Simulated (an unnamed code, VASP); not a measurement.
**One calculation of CaSe, two programs**

```
Ca Se
1.0
     0.00000    2.89518    2.89518
     2.89518    0.00000    2.89518
     2.89518    2.89518    0.00000
Ca Se
1 1
Direct
  0.00000 0.00000 0.00000
  0.50000 0.50000 0.50000
```

Alike in both runs: functional LDA; k mesh 8 × 8 × 8; occupations gaussian, width 0.02 eV; no spin polarisation.

The unnamed code relaxed the structure, and its values are those at the end. VASP's run is a single point on that final structure, the one shown.

```csv
,VASP,unnamed code
version,VASP 6.6.1,unnamed code
potentials or method,"VASP PAW LDA potentials, release 64 (Ca_sv, Se), cutoff 500 eV","scalar-relativistic, plane waves, PAW"
valence electrons in the cell,16,26
```

VASP gave:

```
gap on the k mesh at the Fermi level (eV) : 1.70
least direct gap on the mesh (eV)         : 2.70
pressure (GPa)                            : 0.3
```

Which values does the unnamed code return?

gap on the k mesh at the Fermi level (eV): 1.71; least direct gap on the mesh (eV): 2.71; pressure (GPa): 0.0.

LDA's correlation is that of Perdew and Zunger in VASP and of Perdew and Wang (1992) in the unnamed code. VASP's potentials hold 16 valence electrons a cell and the unnamed code's 26, so a difference there can come from the potentials and not from the codes.

Time and hardware:

|  | unnamed code | VASP |
| --- | --- | --- |
| wall time | 3.3 s | not given |
| run on | 2 threads | 1 core |
| processor | AMD EPYC 7R13 (Zen 3) | Intel Xeon 8259CL |
| launch command | `dft run input.yaml --threads 2 --pin off --max-ram 32768MiB --backend cpu --events-out ev --progress --plain --runs-dir out` | `mpirun -np 1 vasp_std > vasp.out` |

Each run was timed once on a shared host, so it is rough. The unnamed code's time covers its whole relaxation, of 5 steps. The unnamed code was a development build.
